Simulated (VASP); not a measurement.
Set up this calculation in VASP 6.6.1, as the native input.

- Task: single point
- Functional: PBE
- Potentials or basis: VASP PAW PBE potentials, release 64 (Ac, Sb)
- Cutoff: 500 eV
- k mesh: 4 × 4 × 4
- Occupations: gaussian, width 0.05 eV
- Spin: no spin polarisation
- Dipole correction: no
- Further INCAR settings: ALGO = Normal; EDIFF = 1e-06; NBANDS = 15

The structure of AcSb lies in POSCAR:

```
AcSb
1.0
    4.1679938191      0.0000000000      0.0000000000
    0.0000000000      4.1679938191      0.0000000000
    0.0000000000      0.0000000000      4.1679938191
Ac Sb
1 1
Direct
    0.0000000000      0.0000000000      0.0000000000
    0.5000000000      0.5000000000      0.5000000000
```

One way to write it, as run:

INCAR

```
SYSTEM = AcSb
ALGO = Normal
EDIFF = 1E-6
ENCUT = 500
GGA = PE
GGA_COMPAT = .FALSE.
ISIF = 2
ISMEAR = 0
LASPH = .TRUE.
LCHARG = .TRUE.
LELF = .TRUE.
LMAXMIX = 6
LREAL = .FALSE.
LVHAR = .TRUE.
LWAVE = .FALSE.
NBANDS = 15
NELM = 200
PREC = Accurate
SIGMA = 0.05
```

KPOINTS

```
k-points
0
G
  4 4 4
  0 0 0
```

Potentials or basis: VASP PAW PBE potentials, release 64 (Ac, Sb).

Command:

```console
$ cat potpaw_PBE.64/Ac/POTCAR potpaw_PBE.64/Sb/POTCAR > POTCAR
$ mpirun -np 1 vasp_std > vasp.out
```

Results of the run:

```
Pressure               : -2.5 GPa
Band gap on the k mesh : zero (bands 8 and 9 overlap by 0.37 eV)
```

Caveat: the k points lie up to 0.38 Å⁻¹ apart; spin-orbit coupling is left out, which moves the levels of the heavy elements.

Run time: 15 s on 1 thread of Intel(R) Xeon(R) Platinum 8375C CPU @ 2.90GHz (Ice Lake) (shared host), peak memory 0.18 GiB.
